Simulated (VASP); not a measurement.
# WF (R3m) in VASP: further runs, part 3 of 3

VASP 6.6.1.

## Step 6: Relaxation of cell and atoms, PBE+D4

This run uses another cell than the first one, of 16.38 Å³/atom.

File INCAR:

```
PREC = Accurate ; ENCUT = 600
EDIFF = 1E-6 ; ISMEAR = -1
SIGMA = 0.05 ; LREAL = F
LASPH = T ; NELM = 60
ALGO = Normal ; ISIF = 3
LWAVE = F ; LCHARG = F
GGA = PE ; IVDW = 13
IBRION = 2 ; NSW = 60
EDIFFG = -0.01
```

File KPOINTS:

```
regular mesh
0
Gamma
  11 11 11
```

File POSCAR:

```
WF
1.0
    1.3658900000      0.7886000000      5.0696000000
   -1.3658900000      0.7886000000      5.0696000000
    0.0000000000     -1.5771900000      5.0696000000
W F
1 1
Direct
    0.8141200000      0.8141200000      0.8141200000
    0.9371200000      0.9371200000      0.9371200000
```

Potentials or basis: VASP PAW PBE potentials, release 64 (W_sv, F).

The run is started by

```sh
$ cat potpaw_PBE.64/W_sv/POTCAR potpaw_PBE.64/F/POTCAR > POTCAR
$ mpirun -np 1 vasp_std > vasp.out
```

OUTCAR:

```text
PREC = Accurate
   ENCUT = 600
   EDIFF = 1E-6
   ISMEAR = -1
   LREAL = F
   LASPH = T
   NELM = 60
   ISIF = 3
   GGA = PE
   IVDW = 13
   IBRION = 2
   NSW = 60
   EDIFFG = -0.01

 ion  position               nearest neighbor table
   1  0.814  0.814  0.814-   2 1.87
   2  0.937  0.937  0.937-   1 1.87

  LATTYP: Found a trigonal (rhomboedric) cell.
 ALAT       =     5.3092739251
 COS(alpha) =     0.8676295086

  Lattice vectors:

 A1 = (   1.3658900000,   0.7886000000,   5.0696000000)
 A2 = (  -1.3658900000,   0.7886000000,   5.0696000000)
 A3 = (   0.0000000000,  -1.5771900000,   5.0696000000)

Analysis of symmetry for initial positions (statically):
=====================================================================
 Subroutine PRICEL returns:
 Original cell was already a primitive cell.

 Routine SETGRP: Setting up the symmetry group for a
 trigonal (rhombohedral) supercell.

 Subroutine GETGRP returns: Found  6 space group operations
 (whereof  6 operations were pure point group operations)
 out of a pool of 12 trial point group operations.

The static configuration has the point symmetry C_3v.

Analysis of symmetry for dynamics (positions and initial velocities):
=====================================================================
 Subroutine PRICEL returns:
 Original cell was already a primitive cell.

 Routine SETGRP: Setting up the symmetry group for a
 trigonal (rhombohedral) supercell.

 Subroutine GETGRP returns: Found  6 space group operations
 (whereof  6 operations were pure point group operations)
 out of a pool of 12 trial point group operations.

The dynamic configuration has the point symmetry C_3v.

 Subroutine INISYM returns: Found  6 space group operations
 (whereof  6 operations are pure point group operations),
 and found     1 'primitive' translations

----------------------------------------------------------------------------------------

                                     Primitive cell

  volume of cell :      32.7639

  direct lattice vectors                    reciprocal lattice vectors
     1.365890000  0.788600000  5.069600000     0.366061689  0.211345893  0.065751268
    -1.365890000  0.788600000  5.069600000    -0.366061689  0.211345893  0.065751268
     0.000000000 -1.577190000  5.069600000     0.000000000 -0.422691786  0.065751685

  length of vectors
     5.309273925  5.309273925  5.309272309     0.427775029  0.427775029  0.427775210

  position of ions in fractional coordinates (direct lattice)
     0.814120000  0.814120000  0.814120000
     0.937120000  0.937120000  0.937120000

  ion indices of the primitive-cell ions
   primitive index   ion index
                 1           1
                 2           2

----------------------------------------------------------------------------------------

 KPOINTS: regular mesh

Automatic generation of k-mesh.
 Grid dimensions read from file:
 generate k-points for:   11   11   11

 Generating k-lattice:

  Cartesian coordinates                     Fractional coordinates (reciprocal lattice)
     0.033278335  0.019213263  0.005977388     0.090909091 -0.000000000  0.000000000
    -0.033278335  0.019213263  0.005977388    -0.000000000  0.090909091  0.000000000
     0.000000000 -0.038426526  0.005977426    -0.000000000 -0.000000000  0.090909091

  Length of vectors
     0.038888639  0.038888639  0.038888655

  Shift w.r.t. Gamma in fractional coordinates (k-lattice)
     0.000000000  0.000000000  0.000000000

 Subroutine IBZKPT returns following result:
 ===========================================

 Found    146 irreducible k-points:

 Following reciprocal coordinates:
            Coordinates               Weight
  0.000000  0.000000  0.000000      1.000000
  0.090909  0.000000  0.000000      6.000000
  0.181818 -0.000000  0.000000      6.000000
  0.272727  0.000000 -0.000000      6.000000
  0.363636  0.000000  0.000000      6.000000
  0.454545  0.000000  0.000000      6.000000
[... 16 lines left out ...]
 -0.272727  0.181818 -0.000000     12.000000
 -0.181818  0.181818  0.000000      6.000000
 [... further k-points ...]
   k-points           NKPTS =    146   k-points in BZ     NKDIM =    146   number of bands    NBANDS=     14
   number of dos      NEDOS =    301   number of ions     NIONS =      2
   total plane-waves  NPLWV =  74088
   dimension x,y,z NGX =    42 NGY =   42 NGZ =   42
   dimension x,y,z NGXF=    84 NGYF=   84 NGZF=   84
   ions per type =               1   1
   NGX,Y,Z   is equivalent  to a cutoff of  13.15, 13.15, 13.15 a.u.
   NGXF,Y,Z  is equivalent  to a cutoff of  26.30, 26.30, 26.30 a.u.
 SYSTEM =  unknown system
   PREC   = accura    normal or accurate (medium, high low for compatibility)
   ISTART =      0    job   : 0-new  1-cont  2-samecut
   ICHARG =      2    charge: 1-file 2-atom 10-const
   ISPIN  =      1    spin polarized calculation?
   LNONCOLLINEAR =      F non collinear calculations
   LSORBIT =      F    spin-orbit coupling
   LASPH  =      T    aspherical Exc in radial PAW
   ENCUT  =  600.0 eV  44.10 Ry    6.64 a.u.  10.60 10.60 10.60*2*pi/ulx,y,z
   NELM   =     60;   NELMIN=  2; NELMDL= -5     # of ELM steps
   EDIFF  = 0.1E-05   stopping-criterion for ELM
   LREAL  =      F    real-space projection
   EDIFFG = -.1E-01   stopping-criterion for IOM
   NSW    =     60    number of steps for IOM
   IBRION =      2    ionic relax: 0-MD 1-quasi-New 2-CG
   NFREE  =      1    steps in history (QN), initial steepest desc. (CG)
   ISIF   =      3    stress and relaxation
   ISYM   =      2    0-nonsym 1-usesym 2-fastsym
   POTIM  = 0.5000    time-step for ionic-motion
   TEBEG  =    0.0;   TEEND  =   0.0 temperature during run
   PSTRESS=    0.0 pullay stress
   NELECT =      21.0000    total number of electrons
   NUPDOWN=      -1.0000    fix difference up-down
   EMIN   =  10.00;   EMAX   =-10.00  energy-range for DOS
   EFERMI =   0.00;   METHOD = LEGACY
   ISMEAR =    -1;   SIGMA  =   0.05  broadening in eV -4-tet -1-fermi 0-gaus
   EFERMI_NEDOS =   21; number of points for ismear=-14 and -15
   IALGO  =     38    algorithm
   IMIX   =      4    mixing-type and parameters
     AMIX     =   0.40;   BMIX     =  1.00
     AMIX_MAG =   1.60;   BMIX_MAG =  1.00
  volume/ion in A,a.u.               =      16.38       110.55
  Fermi-wavevector in a.u.,A,eV,Ry     =   1.411506  2.667360 27.107556  1.992349
  Thomas-Fermi vector in A             =   2.533350
   LORBIT       =      0    0 simple, 1 ext, 2 COOP (PROOUT), +10 PAW based schemes
   GGA     = PE    functional components
   LHFCALC =     F    Hartree Fock is set to
   AEXX    =    0.0000 exact exchange contribution
   IVDW    =    13    specifies the selected vdW correction
   LEPSILON=     F    determine dielectric tensor
   LRPA    =     F    only Hartree local field effects (RPA)
 conjugate gradient relaxation of ions
 non-spin polarized calculation
  energy-cutoff  :      600.00
  volume of cell :       32.76
 maximum number of plane-waves:      1124
   NGX = 21   NGY = 21   NGZ = 21

--------------------------------------- Ionic step        1  -------------------------------------------

 number of electron      20.9999999 magnetization

 Free energy of the ion-electron system (eV)
  ---------------------------------------------------
  ext. energy  EPLUGINS =         0.00000000
  ---------------------------------------------------
  free energy    TOTEN  =       -15.84217369 eV

  energy without entropy =      -15.83204769  energy(sigma->0) =      -15.83711069

------------------------ aborting loop because EDIFF is reached ----------------------------------------

  DFT-D4 for vdW energy calculation

  Edisp (eV):   -0.51405
[... 105 lines left out ...]
  FREE ENERGIE OF THE ION-ELECTRON SYSTEM (eV)
  ---------------------------------------------------
  free  energy   TOTEN  =       -16.3599988310 eV

  energy  without entropy=      -16.3500991123  energy(sigma->0) =      -16.35504897

[... ionic steps 4 to 12 ...]

--------------------------------------- Ionic step       13  -------------------------------------------

 number of electron      20.9999999 magnetization

------------------------ aborting loop because EDIFF is reached ----------------------------------------
[... 75 lines left out ...]
--------------------------------------- Ionic step       15  -------------------------------------------

 number of electron      20.9999999 magnetization

 Free energy of the ion-electron system (eV)
  ---------------------------------------------------
  ext. energy  EPLUGINS =         0.00000000
  ---------------------------------------------------
  free energy    TOTEN  =       -15.82499050 eV

  energy without entropy =      -15.81454089  energy(sigma->0) =      -15.81976569

 E-fermi :   6.2196     XC(G=0): -11.5031

 val. band max:        6.2159007571   @ k =   0.1818   0.0909   0.0000
 cond. band min:       6.2293796224   @ k =  -0.4545   0.3636   0.2727
 fundamental gap:      0.0134788652
 Fermi energy:         6.2195966785

 k-point     1 :       0.0000    0.0000    0.0000
  band No.  band energies     occupation
      1     -67.9583      2.00000
      2     -32.6666      2.00000
      3     -31.3012      2.00000
      4     -31.3012      2.00000
      5     -18.3260      2.00000
      6      -0.8428      2.00000
      7      -0.2847      2.00000
      8       1.9518      2.00000
      9       1.9518      2.00000
     10       6.0110      1.96964
     11       6.0110      1.96963
     12       6.2310      0.88680
     13       9.8051      0.00000
     14       9.8051      0.00000
[... 377 lines left out ...]
      1     -67.8694      2.00000
      2     -32.5287      2.00000
      3     -32.1718      2.00000
      4     -31.6190      2.00000
      5     -17.9478      2.00000
      6      -0.4729      2.00000
      7       0.0491      2.00000
      8       1.3278      2.00000
      9       3.5110      2.00000
     10       4.0655      2.00000
     11       5.2507      2.00000
     12       8.4189      0.00000
     13       8.9177      0.00000
     14      10.4989      0.00000

 [... further k-points ...]

------------------------ aborting loop because EDIFF is reached ----------------------------------------

  DFT-D4 for vdW energy calculation

  Edisp (eV):   -0.59104
[... 25 lines left out ...]
  FREE ENERGIE OF THE ION-ELECTRON SYSTEM (eV)
  ---------------------------------------------------
  free  energy   TOTEN  =       -16.4160324351 eV

  energy  without entropy=      -16.4055828197  energy(sigma->0) =      -16.41080763

 reached required accuracy - stopping structural energy minimisation
```

OSZICAR:

```text
N       E                     dE             d eps       ncg     rms          rms(c)
DAV:   1     0.204398156969E+03    0.20440E+03   -0.14249E+04  4112   0.174E+03
DAV:   2    -0.105406006127E+02   -0.21494E+03   -0.21178E+03  5108   0.465E+02
DAV:   3    -0.171084405069E+02   -0.65678E+01   -0.65227E+01  4556   0.832E+01
DAV:   4    -0.171716976531E+02   -0.63257E-01   -0.63211E-01  4766   0.903E+00
[... 126 lines left out ...]
       N       E                     dE             d eps       ncg     rms          rms(c)
DAV:   1    -0.158250082347E+02    0.18359E-03   -0.65355E-04  4250   0.350E-01    0.504E-02
DAV:   2    -0.158249929042E+02    0.15330E-04   -0.51642E-05  4088   0.752E-02    0.161E-02
DAV:   3    -0.158249905150E+02    0.23892E-05   -0.68631E-06  4754   0.303E-02    0.530E-03
DAV:   4    -0.158249905027E+02    0.12318E-07   -0.42029E-07  2044   0.766E-03
  15 F= -.16416032E+02 E0= -.16410808E+02  d E =0.350640E-04
```

CONTCAR:

```text
WF
   1.00000000000000
     1.3598843975506414    0.7851322830941471    4.5115248118826168
    -1.3598843975506414    0.7851322830941471    4.5115248118826168
    -0.0000000000000000   -1.5702557215090107    4.5115249826562014
  W               F
     1     1
Direct
     0.8048465151559125    0.8048465151559125    0.8048465155015468
     0.9463934848440902    0.9463934848440902    0.9463934844984560

  0.00000000E+00  0.00000000E+00  0.00000000E+00
  0.00000000E+00  0.00000000E+00  0.00000000E+00
```

It took 33 min on 1 thread of Intel Xeon 6975P-C (Granite Rapids), shared host; peak memory 0.37 GiB.

Results:

- Free energy: -16.4160 eV
- Relaxed volume: 14.45 Å³/atom
- Relaxed cell: a = 4.777 Å, b = 4.777 Å, c = 4.777 Å, α = 33.08°, β = 33.08°, γ = 33.08°
- Space group after relaxing (to 0.1 Å): R3m (No. 160)
- Energy gained by relaxing: 29.9 meV/atom
- Ionic steps: 15
- Pressure after relaxing: -0.1 GPa
- Band gap on the k mesh: zero (an odd number of electrons rules out a gap without spin polarisation)
- Dispersion energy per atom: -0.296 eV

The path:
```
step  energy change (eV)  largest force (eV/Å)  pressure (GPa)  volume (Å³)
   1              0.0000                0.4106           -0.88        32.76
   2              0.0055                0.6080           -2.50        32.34
   3             -0.0038                0.0080           -1.57        32.60
   4             -0.0115                0.1336            0.22        31.94
   5             -0.0145                0.2867            2.25        31.29
   6             -0.0190                0.2739            2.17        31.14
   7             -0.0312                0.2606            1.94        30.68
   8             -0.0490                0.3329            2.15        29.75
   9             -0.0343                0.8523            4.83        27.88
  10             -0.0506                0.6079            3.28        29.04
  11             -0.0588                0.1892            1.03        28.96
  12             -0.0598                0.0302           -0.24        28.91
  13             -0.0599                0.0025           -0.06        28.91
  14             -0.0598                0.0143           -0.12        28.91
  15             -0.0598                0.0009           -0.07        28.90
```

Final structure:
```
W F
1.0
     1.35988    0.78513    4.51152
    -1.35988    0.78513    4.51152
     0.00000   -1.57026    4.51152
W F
1 1
Direct
  0.80485 0.80485 0.80485
  0.94639 0.94639 0.94639
```

Caveat: spin-orbit coupling is left out, which moves the levels of the heavy elements; an odd number of electrons without spin polarisation forces a metal; a magnetic or distorted state may lie lower.

## Step 7: Overview

```csv
task,level,cell,cutoff (eV),gap on the mesh (eV),pressure (GPa),relaxed volume (Å³/atom),largest force (eV/Å)
single point,PBE,"a = 5.248 Å, angles 30.2°, 2 atoms, atomic positions A",520,none,1.1,-,0.40
single point,PBE+D3(BJ),"a = 5.309 Å, angles 29.8°, 2 atoms, atomic positions B",520,none,-0.8,-,0.41
relaxation of cell and atoms,PBE,"relaxed from a = 5.309 Å, angles 29.8°, 2 atoms, atomic positions B",600,none,0.1,15.77,0.01
relaxation of cell and atoms,PBE+D3(BJ),"relaxed from a = 5.309 Å, angles 29.8°, 2 atoms, atomic positions B",600,none,0.0,14.45,0.01
relaxation of cell and atoms,PBE+D4,"relaxed from a = 5.309 Å, angles 29.8°, 2 atoms, atomic positions B",600,none,-0.1,14.45,-
```

Alike in all rows: potentials or basis VASP PAW PBE potentials, release 64 (W_sv, F); no spin polarisation; k mesh 11 × 11 × 11; smearing fermi-dirac 0.05 eV.

Caveats: spin-orbit coupling is left out, which moves the levels of the heavy elements; an odd number of electrons without spin polarisation forces a metal; a magnetic or distorted state may lie lower; three body term missing (at least some runs).

Total energies depend on the potentials used, so only differences within one code and one set of settings carry meaning.

The gap in the log of VASP goes by the Fermi energy; the results here count the filled bands.